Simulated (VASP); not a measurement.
# CoO (P3m1) in VASP: a series of runs

The runs below take CoO through single point, with PBEsol.

All numbers are computed with VASP 6.6.1; they aren't measurements. Logs are shortened: lines on timing, memory, paths and dates and some standing lists are left out, and cuts for length are marked.

### 1 The cell of the first run

The typed cell holds 4 atoms: a = 3.240 Å, b = 3.240 Å, c = 5.298 Å, α = 90.00°, β = 90.00°, γ = 120.00°.

### 2 Single point, PBEsol, collinear spin, antiferromagnetic start

INCAR reads:

```
ALGO = Normal
EDIFF = 1E-7
ENCUT = 520
GGA = PS
ISIF = 2
ISMEAR = 1
ISPIN = 2
LASPH = True
LCHARG = False
LMAXMIX = 4
LORBIT = 11
LREAL = False
LWAVE = False
MAGMOM = 2.5 -2.5 0 0
NBANDS = 27
NELM = 150
PREC = Accurate
SIGMA = 0.15
```

KPOINTS reads:

```
k-points
0
Gamma
  8 8 5
```

POSCAR reads:

```
CoO
1.0
    3.2397251150      0.0000000000      0.0000000000
   -1.6198625575      2.8056835738      0.0000000000
    0.0000000000      0.0000000000      5.2975167063
Co O
2 2
Direct
    0.0000000000      0.0000000000      0.0034740000
    0.3333333333      0.6666666667      0.5033620000
    0.0000000000      0.0000000000      0.3716090000
    0.3333333333      0.6666666667      0.8715560000
```

Potentials or basis: VASP PAW PBE potentials, release 64 (Co, O).

Launch:

```bash
$ cat potpaw_PBE.64/Co/POTCAR potpaw_PBE.64/O/POTCAR > POTCAR
$ mpirun -np 1 vasp_std > vasp.out
```

OUTCAR:

```text
EDIFF = 1E-7
   ENCUT = 520
   GGA = PS
   ISIF = 2
   ISMEAR = 1
   ISPIN = 2
   LASPH = True
   LORBIT = 11
   LREAL = False
   NELM = 150
   PREC = Accurate

 ion  position               nearest neighbor table
   1  0.000  0.000  0.003-   3 1.95   4 2.00   4 2.00   4 2.00
   2  0.333  0.667  0.503-   4 1.95   3 2.00   3 2.00   3 2.00
   3  0.000  0.000  0.372-   1 1.95   2 2.00   2 2.00   2 2.00
   4  0.333  0.667  0.872-   2 1.95   1 2.00   1 2.00   1 2.00

  LATTYP: Found a hexagonal cell.
 ALAT       =     3.2397251150
 C/A-ratio  =     1.6351747504

  Lattice vectors:

 A1 = (   3.2397251150,   0.0000000000,   0.0000000000)
 A2 = (  -1.6198625575,   2.8056835738,   0.0000000000)
 A3 = (   0.0000000000,   0.0000000000,   5.2975167063)

Analysis of symmetry for initial positions (statically):
=====================================================================
 Subroutine PRICEL returns:
 Original cell was already a primitive cell.

 Routine SETGRP: Setting up the symmetry group for a
 hexagonal supercell.

 Subroutine GETGRP returns: Found  6 space group operations
 (whereof  6 operations were pure point group operations)
 out of a pool of 24 trial point group operations.

The static configuration has the point symmetry C_3v.

Analysis of symmetry for dynamics (positions and initial velocities):
=====================================================================
 Subroutine PRICEL returns:
 Original cell was already a primitive cell.

 Routine SETGRP: Setting up the symmetry group for a
 hexagonal supercell.

 Subroutine GETGRP returns: Found  6 space group operations
 (whereof  6 operations were pure point group operations)
 out of a pool of 24 trial point group operations.

The dynamic configuration has the point symmetry C_3v.

Analysis of structural, dynamic, and magnetic symmetry:
=====================================================================
 Subroutine PRICEL returns:
 Original cell was already a primitive cell.

 Routine SETGRP: Setting up the symmetry group for a
 hexagonal supercell.

 Subroutine GETGRP returns: Found  6 space group operations
 (whereof  6 operations were pure point group operations)
 out of a pool of 24 trial point group operations.

The overall configuration has the point symmetry C_3v.

 Subroutine INISYM returns: Found  6 space group operations
 (whereof  6 operations are pure point group operations),
 and found     1 'primitive' translations

----------------------------------------------------------------------------------------

                                     Primitive cell

  volume of cell :      48.1525

  direct lattice vectors                    reciprocal lattice vectors
     3.239725115  0.000000000  0.000000000     0.308668163  0.178209690  0.000000000
    -1.619862558  2.805683574  0.000000000     0.000000000  0.356419380  0.000000000
     0.000000000  0.000000000  5.297516706     0.000000000  0.000000000  0.188767692

  length of vectors
     3.239725115  3.239724529  5.297516706     0.356419316  0.356419380  0.188767692

  position of ions in fractional coordinates (direct lattice)
     0.000000000  0.000000000  0.003474000
     0.333333333  0.666666667  0.503362000
     0.000000000  0.000000000  0.371609000
     0.333333333  0.666666667  0.871556000

  ion indices of the primitive-cell ions
   primitive index   ion index
                 1           1
                 2           2
                 3           3
                 4           4

----------------------------------------------------------------------------------------

 KPOINTS: k-points

Automatic generation of k-mesh.
 Grid dimensions read from file:
 generate k-points for:    8    8    5

 Generating k-lattice:

  Cartesian coordinates                     Fractional coordinates (reciprocal lattice)
     0.038583520  0.022276211  0.000000000     0.125000000  0.000000000  0.000000000
     0.000000000  0.044552423  0.000000000     0.000000000  0.125000000  0.000000000
     0.000000000  0.000000000  0.037753538     0.000000000  0.000000000  0.200000000

  Length of vectors
     0.044552414  0.044552423  0.037753538

  Shift w.r.t. Gamma in fractional coordinates (k-lattice)
     0.000000000  0.000000000  0.000000000

 Subroutine IBZKPT returns following result:
 ===========================================

 Found     40 irreducible k-points:

 Following reciprocal coordinates:
            Coordinates               Weight
  0.000000  0.000000  0.000000      1.000000
  0.125000  0.000000  0.000000      6.000000
  0.250000  0.000000  0.000000      6.000000
  0.375000  0.000000  0.000000      6.000000
  0.500000  0.000000  0.000000      3.000000
  0.125000  0.125000  0.000000      6.000000
[... 16 lines left out ...]
 -0.125000  0.500000  0.200000     12.000000
  0.250000  0.250000  0.200000     12.000000
 [... further k-points ...]
   k-points           NKPTS =     40   k-points in BZ     NKDIM =     40   number of bands    NBANDS=     27
   number of dos      NEDOS =    301   number of ions     NIONS =      4
   total plane-waves  NPLWV =  23040
   dimension x,y,z NGX =    24 NGY =   24 NGZ =   40
   dimension x,y,z NGXF=    48 NGYF=   48 NGZF=   80
   ions per type =               2   2
   NGX,Y,Z   is equivalent  to a cutoff of  12.32, 12.32, 12.55 a.u.
   NGXF,Y,Z  is equivalent  to a cutoff of  24.63, 24.63, 25.11 a.u.
 SYSTEM =  unknown system
   PREC   = accura    normal or accurate (medium, high low for compatibility)
   ISTART =      0    job   : 0-new  1-cont  2-samecut
   ICHARG =      2    charge: 1-file 2-atom 10-const
   ISPIN  =      2    spin polarized calculation?
   LNONCOLLINEAR =      F non collinear calculations
   LSORBIT =      F    spin-orbit coupling
   LASPH  =      T    aspherical Exc in radial PAW
   ENCUT  =  520.0 eV  38.22 Ry    6.18 a.u.   6.02  6.02  9.85*2*pi/ulx,y,z
   NELM   =    150;   NELMIN=  2; NELMDL= -5     # of ELM steps
   EDIFF  = 0.1E-06   stopping-criterion for ELM
   LREAL  =      F    real-space projection
   EDIFFG = 0.1E-05   stopping-criterion for IOM
   NSW    =      0    number of steps for IOM
   IBRION =     -1    ionic relax: 0-MD 1-quasi-New 2-CG
   NFREE  =      0    steps in history (QN), initial steepest desc. (CG)
   ISIF   =      2    stress and relaxation
   ISYM   =      2    0-nonsym 1-usesym 2-fastsym
   POTIM  = 0.5000    time-step for ionic-motion
   TEBEG  =    0.0;   TEEND  =   0.0 temperature during run
   PSTRESS=    0.0 pullay stress
   NELECT =      30.0000    total number of electrons
   NUPDOWN=      -1.0000    fix difference up-down
   EMIN   =  10.00;   EMAX   =-10.00  energy-range for DOS
   EFERMI =   0.00;   METHOD = LEGACY
   ISMEAR =     1;   SIGMA  =   0.15  broadening in eV -4-tet -1-fermi 0-gaus
   EFERMI_NEDOS =   21; number of points for ismear=-14 and -15
   IALGO  =     38    algorithm
   IMIX   =      4    mixing-type and parameters
     AMIX     =   0.40;   BMIX     =  1.00
     AMIX_MAG =   1.60;   BMIX_MAG =  1.00
  volume/ion in A,a.u.               =      12.04        81.24
  Fermi-wavevector in a.u.,A,eV,Ry     =   1.398220  2.642253 26.599652  1.955019
  Thomas-Fermi vector in A             =   2.521399
   LORBIT       =     11    0 simple, 1 ext, 2 COOP (PROOUT), +10 PAW based schemes
   GGA     = PS    functional components
   LHFCALC =     F    Hartree Fock is set to
   AEXX    =    0.0000 exact exchange contribution
   IVDW    =     0    specifies the selected vdW correction
   LEPSILON=     F    determine dielectric tensor
   LRPA    =     F    only Hartree local field effects (RPA)
 spin polarized calculation
 Methfessel and Paxton  Order N= 1 SIGMA  =   0.15
  energy-cutoff  :      520.00
  volume of cell :       48.15
 maximum number of plane-waves:      1312
   NGX = 13   NGY = 13   NGZ = 19

 number of electron      30.0000002 magnetization      -0.0798103

 number of electron      30.0000002 magnetization       0.0004116

 Free energy of the ion-electron system (eV)
  ---------------------------------------------------
  ext. energy  EPLUGINS =         0.00000000
  ---------------------------------------------------
  free energy    TOTEN  =       -28.25564288 eV

  energy without entropy =      -28.27058111  energy(sigma->0) =      -28.26062229

 E-fermi :   5.5090     XC(G=0): -11.1708

 val. band max:        5.4761304006   @ k =   0.0000   0.0000   0.4000
 cond. band min:       5.5168980755   @ k =   0.3750   0.2500   0.0000
 fundamental gap:      0.0407676749
 Fermi energy:         5.5090267911

 spin component 1

 k-point     1 :       0.0000    0.0000    0.0000
  band No.  band energies     occupation
      1     -14.0817      1.00000
      2     -13.4126      1.00000
      3      -1.2353      1.00000
      4      -0.1901      1.00000
      5      -0.1901      1.00000
      6      -0.1269      1.00000
[... 19 lines left out ...]
     26      20.0391      0.00000
     27      21.5513      0.00000
[... 661 lines left out ...]
 k-point    24 :       0.2500    0.2500    0.2000
  band No.  band energies     occupation
      1     -13.5380      1.00000
      2     -13.2024      1.00000
      3      -0.8551      1.00000
      4      -0.6121      1.00000
      5      -0.1840      1.00000
      6       0.0782      1.00000
[... 19 lines left out ...]
     26      20.2104      0.00000
     27      21.4112      0.00000

 [... further k-points ...]

 spin component 2

 k-point     1 :       0.0000    0.0000    0.0000
  band No.  band energies     occupation
      1     -14.0831      1.00000
      2     -13.4110      1.00000
      3      -1.2357      1.00000
      4      -0.1937      1.00000
      5      -0.1937      1.00000
      6      -0.1260      1.00000
[... 19 lines left out ...]
     26      20.0397      0.00000
     27      21.5513      0.00000
[... 661 lines left out ...]
 k-point    24 :       0.2500    0.2500    0.2000
  band No.  band energies     occupation
      1     -13.5408      1.00000
      2     -13.1993      1.00000
      3      -0.8570      1.00000
      4      -0.6114      1.00000
      5      -0.1849      1.00000
      6       0.0786      1.00000
[... 19 lines left out ...]
     26      20.2103      0.00000
     27      21.4113      0.00000

 [... further k-points ...]
[... 5 lines left out ...]
  --------------------------------------------------------------------------------------
  -------------------------------------------------------------------------------------
  Total       -4.0977424     -4.0977405     -3.9343844      0.0000000      0.0000000      0.0000000
  in kB     -136.3440067   -136.3439409   -130.9086011      0.0000000      0.0000000      0.0000000
  external PRESSURE =    -134.5321829 kB  Pullay stress =       0.0000000 kB

 VOLUME and BASIS-vectors are now :
 -----------------------------------------------------------------------------
  energy-cutoff  :      520.00
  volume of cell :       48.15
      direct lattice vectors                 reciprocal lattice vectors
     3.239725115  0.000000000  0.000000000     0.308668163  0.178209690  0.000000000
    -1.619862558  2.805683574  0.000000000     0.000000000  0.356419380  0.000000000
     0.000000000  0.000000000  5.297516706     0.000000000  0.000000000  0.188767692

 POSITION                                       TOTAL-FORCE (eV/Angst)
 -----------------------------------------------------------------------------------
      0.00000      0.00000      0.01840         0.000000      0.000000      0.130908
     -0.00000      1.87046      2.66657        -0.000000     -0.000000      0.136974
      0.00000      0.00000      1.96860        -0.000000     -0.000000     -0.134956
     -0.00000      1.87046      4.61708         0.000000     -0.000000     -0.132926
 -----------------------------------------------------------------------------------
    total drift:                               -0.000000     -0.000000      0.000664

  FREE ENERGIE OF THE ION-ELECTRON SYSTEM (eV)
  ---------------------------------------------------
  free  energy   TOTEN  =       -28.2556428750 eV

  energy  without entropy=      -28.2705811113  energy(sigma->0) =      -28.26062229

 total charge

# of ion       s       p       d       tot
------------------------------------------
    1        0.333   0.402   7.191   7.926
    2        0.333   0.402   7.191   7.926
    3        1.547   3.393   0.000   4.940
    4        1.547   3.393   0.000   4.940
--------------------------------------------------
tot          3.760   7.591  14.382  25.732

 magnetization (x)

# of ion       s       p       d       tot
------------------------------------------
    1        0.009   0.039   2.252   2.300
    2       -0.009  -0.039  -2.251  -2.299
    3       -0.011  -0.151   0.000  -0.162
    4        0.011   0.151   0.000   0.162
--------------------------------------------------
tot         -0.000   0.000   0.000   0.000
```

Wall time 2.6 min (1 thread of Intel Xeon 8259CL, shared host); peak memory 0.22 GiB.

Results:

```
Free energy                                           : -28.2556 eV
Pressure                                              : -13.5 GPa
Largest force                                         : 0.137 eV/Å
Net moment                                            : 0.00 μB per cell
Site moments                                          : Co +2.30, -2.30; O -0.16, +0.16 μB
Valence electrons inside the program's atomic spheres : Co 7.93; O 4.94
```

Forces on the atoms (eV/Å):
```
Co   0.000  0.000  0.131
Co   0.000  0.000  0.137
O    0.000  0.000 -0.135
O    0.000  0.000 -0.133
```

Stress tensor (GPa, compression positive):
```
-13.63   0.00   0.00
  0.00 -13.63   0.00
  0.00   0.00 -13.09
```

Levels at points of the mesh, in eV from the Fermi level:
Spin up:
| k point | band 13 | band 14 | band 15 | band 16 | band 17 | band 18 |
| --- | --- | --- | --- | --- | --- | --- |
| (0.00, 0.00, 0.00) | -0.96 | -0.06 | -0.06 | 0.09 | 1.49 | 1.92 |
| (0.50, 0.00, 0.00) | -1.42 | -0.26 | -0.10 | 0.03 | 0.72 | 1.21 |
Spin down:
| k point | band 11 | band 12 | band 13 | band 14 | band 15 | band 16 | band 17 | band 18 | band 19 | band 20 |
| --- | --- | --- | --- | --- | --- | --- | --- | --- | --- | --- |
| (0.00, 0.00, 0.00) | -1.73 | -0.96 | -0.96 | -0.06 | -0.06 | 0.08 | 1.49 | 1.92 | 1.92 | 5.29 |
| (0.50, 0.00, 0.00) | -1.97 | -1.85 | -1.42 | -0.26 | -0.10 | 0.03 | 0.72 | 1.21 | 5.52 | 5.94 |

Caveat: the cell stands under tension; the PAW data sets were made with another functional, which shifts forces and pressure a little; semilocal functionals often make such compounds metallic where correlation or magnetic order opens a gap, which also shifts bond lengths.

### 3 Single point, PBEsol, collinear spin, antiferromagnetic start

This run uses another cell than the first one, of 12.39 Å³/atom.

INCAR reads:

```
PREC = Accurate
ENCUT = 520
EDIFF = 1E-6
ISMEAR = 1
SIGMA = 0.15
LREAL = F
LASPH = T
NELM = 150
ALGO = Normal
ISIF = 2
LWAVE = F
LCHARG = F
ISPIN = 2
MAGMOM = 2.5 -2.5 0 0
LORBIT = 11
LMAXMIX = 4
GGA = PS
NBANDS = 27
```

KPOINTS reads:

```
regular mesh
0
Gamma
  8 8 5
```

POSCAR reads:

```
CoO
1.0
    3.2705814970      0.0000000000      0.0000000000
   -1.6352907485      2.8324059780      0.0000000000
    0.0000000000      0.0000000000      5.3479722831
Co O
2 2
Direct
    0.0000000000      0.0000000000      0.0034740000
    0.3333333333      0.6666666667      0.5033620000
    0.0000000000      0.0000000000      0.3716090000
    0.3333333333      0.6666666667      0.8715560000
```

Potentials or basis: VASP PAW PBE potentials, release 64 (Co, O).

Launch:

```bash
$ cat potpaw_PBE.64/Co/POTCAR potpaw_PBE.64/O/POTCAR > POTCAR
$ mpirun -np 1 vasp_std > vasp.out
```

Wall time 2 min (1 thread of Intel Xeon 8259CL, shared host); peak memory 0.23 GiB.

It converged, with:

* Free energy: -28.1299 eV
* Pressure: -15.8 GPa
* Largest force: 0.129 eV/Å
* Band gap on the k mesh: 0.05 eV (least direct gap 0.14 eV)
* Net moment: 0.00 μB per cell
* Site moments: Co +2.33, -2.33; O -0.16, +0.16 μB
* Valence electrons inside the program's atomic spheres: Co 7.88; O 4.93

Forces on the atoms (eV/Å):
```
Co   0.000  0.000  0.123
Co   0.000  0.000  0.129
O    0.000  0.000 -0.127
O    0.000  0.000 -0.124
```

Levels at points of the mesh, in eV from the valence-band top:
Spin up:
```
           k point  band 11  band 12  band 13  band 14  band 15  band 16  band 17  band 18  band 19  band 20
(0.00, 0.00, 0.00)    -1.72    -0.96    -0.96    -0.09    -0.09     0.05     1.46     1.89     1.89     5.17
(0.50, 0.00, 0.00)    -1.97    -1.83    -1.43    -0.25    -0.09     0.07     0.71     1.20     5.39     5.86
```
Spin down:
```tsv
k point	band 11	band 12	band 13	band 14	band 15	band 16	band 17	band 18	band 19	band 20
(0.00, 0.00, 0.00)	-1.72	-0.96	-0.96	-0.09	-0.09	0.05	1.46	1.89	1.89	5.17
(0.50, 0.00, 0.00)	-1.97	-1.83	-1.44	-0.25	-0.09	0.07	0.71	1.21	5.39	5.86
```

Caveat: the cell stands under tension; the PAW data sets were made with another functional, which shifts forces and pressure a little; an odd mesh through Γ misses points on the zone boundary, where band edges can lie.
